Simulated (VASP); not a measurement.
Input of a VASP 6.6.1 run:

INCAR

```
SYSTEM = Al7CuN8
PREC = Accurate
ENCUT = 520
EDIFF = 1E-7
ISMEAR = 0
SIGMA = 0.05
LREAL = Auto
LASPH = .True.
NELM = 150
ALGO = Normal
ISIF = 2
LWAVE = .False.
LCHARG = .False.
ISPIN = 2
MAGMOM = 0.55 0 0 0 0 0 0 0 0.28 0.01 0.01 0.01 0.27 0.27 0.27 0.01
LORBIT = 11
LMAXMIX = 4
LDAU = .True.
LDAUTYPE = 2
LDAUL = 2 -1 -1
LDAUU = 5 0 0
LDAUJ = 0 0 0
LDAUPRINT = 1
GGA = PS
NBANDS = 54
```

Contents of KPOINTS:

```
regular mesh
0
Gamma
  3 3 4
  0 0 0
```

POSCAR

```
Al7CuN8
1.0
    6.2200009000      0.0000000000      0.0000000000
   -3.1100004000      5.3866788000      0.0000000000
    0.0000000000      0.0000000000      4.9800000000
Cu Al N
1 7 8
Direct
    0.3339336140      0.1691495691      0.9985033723
    0.3375098551      0.6709391959      0.0015040463
    0.8321998458      0.1656824480      0.0015409637
    0.8322065571      0.6709722919      0.0015024250
    0.1657365498      0.3374053634      0.4969759808
    0.1657392948      0.8327019957      0.4969692731
    0.6703959247      0.3374203785      0.4969384856
    0.6673029126      0.8358739215      0.5001740705
    0.3339428843      0.1691599136      0.3968970127
    0.3354426130      0.6699019125      0.3801732082
    0.8332337029      0.1677486867      0.3801841909
    0.8332352628      0.6699316431      0.3801551247
    0.1588060160      0.3443254492      0.8765318962
    0.1588040603      0.8188600278      0.8765268096
    0.6842410928      0.3443521204      0.8765265623
    0.6673168257      0.8358895652      0.8801674354
```

Potentials or basis: VASP PAW PBE potentials, release 64 (Cu, Al, N).

Run with:

```console
$ cat potpaw_PBE.64/Cu/POTCAR potpaw_PBE.64/Al/POTCAR potpaw_PBE.64/N/POTCAR > POTCAR
$ mpirun -np 1 vasp_std > vasp.out
```

What does it give for the net moment?

1.99 μB per cell.

What does it give for the site moments?

Cu +0.64; Al -0.00, +0.00 (each value once); N +0.23, +0.01 (each value once) μB.

Predict the pressure.

2.6 GPa.

Estimate the largest force.

0.372 eV/Å.

Forces on the atoms (eV/Å):
```
Cu   0.000  0.002  0.051
Al  -0.023 -0.012 -0.002
Al  -0.002  0.024 -0.004
Al   0.020 -0.013 -0.003
Al   0.013 -0.006  0.009
Al  -0.002  0.013  0.007
Al  -0.010 -0.004  0.012
Al   0.001  0.000 -0.006
N    0.000  0.000 -0.372
N    0.004  0.003 -0.007
N    0.000 -0.006 -0.007
N   -0.004  0.002 -0.005
N    0.281 -0.162  0.106
N    0.002  0.323  0.106
N   -0.279 -0.163  0.105
N    0.000 -0.001  0.010
```

Caveat: the k points lie up to 0.39 Å⁻¹ apart, too coarse for converged energies and pressures of a metal; the PAW data sets were made with another functional, which shifts forces and pressure a little; a cell with one magnetic atom can't hold antiferromagnetic order, which such compounds often take.

The PBEsol+U single point behind this (16 atoms in its input) took 14 min on one MPI rank of Intel Xeon Platinum 8259CL (Skylake/Cascade Lake). The host was shared with other jobs.
